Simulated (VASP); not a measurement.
Write the native input for VASP 6.6.1 that does the following.

* Task: single point
* Functional: PBE
* Potentials or basis: VASP PAW PBE potentials, release 64 (Pb_d, O)
* Cutoff: 600 eV
* k mesh: 6 × 6 × 4
* Occupations: gaussian, width 0.01 eV
* Spin: no spin polarisation
* Dipole correction: no
* Further INCAR settings: ALGO = Normal; EDIFF = 1e-06; NBANDS = 28

The structure of PbO lies in POSCAR:

```
PbO
1.0
    4.1968627715      0.0000000000      0.0000000000
   -2.0984313858      3.6345897763      0.0000000000
    0.0000000000      0.0000000000      5.6222891698
Pb O
2 2
Direct
    0.3333333333      0.6666666667     -0.0195315528
    0.6666666667      0.3333333333      0.4804684472
    0.3333333333      0.6666666667      0.3945315528
    0.6666666667      0.3333333333      0.8945315528
```

These files were run (other wordings do the same):

INCAR

```
ALGO = Normal ; EDIFF = 1E-6
ENCUT = 600 ; GGA = PE
GGA_COMPAT = False ; ISIF = 2
ISMEAR = 0 ; LASPH = True
LCHARG = True ; LELF = True
LREAL = False ; LVHAR = True
LWAVE = False ; NBANDS = 28
NELM = 120 ; PREC = Accurate
SIGMA = 0.01
```

KPOINTS

```
k-points
0
Gamma
  6 6 4
```

Potentials or basis: VASP PAW PBE potentials, release 64 (Pb_d, O).

Command:

```sh
$ cat potpaw_PBE.64/Pb_d/POTCAR potpaw_PBE.64/O/POTCAR > POTCAR
$ mpirun -np 1 vasp_std > vasp.out
```

Results of the run:

```json
{
 "Pressure": "2.4 GPa",
 "Largest force": "0.108 eV/Å",
 "Band gap on the k mesh": "1.88 eV (least direct gap 2.08 eV)"
}
```

Caveat: the structure was generated, so it needn't be the stable form of PbO; spin-orbit coupling is left out, which moves the levels of the heavy elements.

Wall time 34 s on 1 thread of Intel Xeon 8481C (shared host), peak memory 0.26 GiB.
